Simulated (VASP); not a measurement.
Write the native input for VASP 6.6.1 that does the following.

```
Task                    : density of states
Functional              : PBE
Potentials or basis     : VASP PAW PBE potentials, release 64 (N, S, Sm)
Cutoff                  : 520 eV
k mesh                  : 5 × 5 × 3, shifted
Occupations             : fermi-dirac, width 0.1 eV
Spin                    : collinear spin, ferrimagnetic start
Starting moments        : [-0.78, -0.19, -0.12, -0.24, 5.41, 5.49] μB
Dipole correction       : no
k mesh for the DOS      : 8 × 8 × 5
Occupations for the DOS : tetrahedron
Further INCAR settings  : ALGO = Normal; EDIFF = 1e-07; NBANDS = 40
```

Crystal: SmSN.

```
N S Sm
1.0
     3.77746   -0.07713    0.07790
    -0.07713    4.03303    0.07816
     0.13831    0.13877    6.70711
N S Sm
2 2 2
Cartesian
  2.8546 1.0383 0.2032
  1.0894 3.3427 6.5808
  1.0903 0.7476 4.4215
  2.8807 3.1013 2.3070
  0.7395 1.2333 1.6227
  2.8139 2.8005 5.0515
```

The input as run:

POSCAR

```
SmSN
1.0
    3.7774630000     -0.0771300000      0.0778970000
   -0.0771300000      4.0330300000      0.0781580000
    0.1383110000      0.1387740000      6.7071080000
N S Sm
2 2 2
Direct
    0.7605590000      0.2713600000      0.0183020000
    0.2692630000      0.8006470000      0.9687140000
    0.2681080000      0.1679970000      0.6541610000
    0.7664260000      0.7724150000      0.3260570000
    0.1932670000      0.3013710000      0.2361760000
    0.7318930000      0.6830470000      0.7366940000
```

INCAR.step1

```
SYSTEM = SmSN
PREC = Accurate
ENCUT = 520
EDIFF = 1E-7
ISMEAR = -1
SIGMA = 0.1
LREAL = .FALSE.
LASPH = .TRUE.
NELM = 150
ALGO = Normal
ISIF = 2
LWAVE = .FALSE.
LCHARG = .TRUE.
ISPIN = 2
MAGMOM = -0.78 -0.19 -0.12 -0.24 5.41 5.49
LMAXMIX = 6
GGA = PE
NBANDS = 40
```

KPOINTS.step1

```
Automatic mesh
0
Gamma
  5 5 3
  0 0.5 0
```

INCAR.step2

```
SYSTEM = SmSN
PREC = Accurate
ENCUT = 520
EDIFF = 1E-7
ISMEAR = -5
SIGMA = 0.1
LREAL = .FALSE.
LASPH = .TRUE.
NELM = 150
ALGO = Normal
ISIF = 2
LWAVE = .FALSE.
LCHARG = .FALSE.
ISPIN = 2
MAGMOM = -0.78 -0.19 -0.12 -0.24 5.41 5.49
LORBIT = 11
LMAXMIX = 6
GGA = PE
NBANDS = 40
NEDOS = 2001
ICHARG = 11
```

KPOINTS.step2

```
Automatic mesh
0
G
  8 8 5
  0 0 0
```

Potentials or basis: VASP PAW PBE potentials, release 64 (N, S, Sm).

The run is started by

```bash
$ cat potpaw_PBE.64/N/POTCAR potpaw_PBE.64/S/POTCAR potpaw_PBE.64/Sm/POTCAR > POTCAR
$ cp INCAR.step1 INCAR
$ cp KPOINTS.step1 KPOINTS
$ mpirun -np 1 vasp_std > vasp.out
$ cp INCAR.step2 INCAR
$ cp KPOINTS.step2 KPOINTS
$ mpirun -np 1 vasp_std > vasp.out
```

Results of the run:

* Net moment: 9.06 μB per cell
* Site moments: N -0.59, -0.11; S -0.10, -0.20; Sm +5.04, +5.09 μB
* Valence electrons inside the program's atomic spheres: N 3.46, 3.41; S 3.72, 3.76; Sm 13.59, 13.60

Caveat: the magnetic or orbital state may not be the lowest; spin-orbit coupling is left out, which moves the levels of the heavy elements; without U or exact exchange the f levels are misplaced, which can close gaps and shift moments and volumes.

It took 21 min on 1 thread of Intel(R) Xeon(R) 6975P-C (Granite Rapids), on a shared host, peak memory 0.96 GiB.
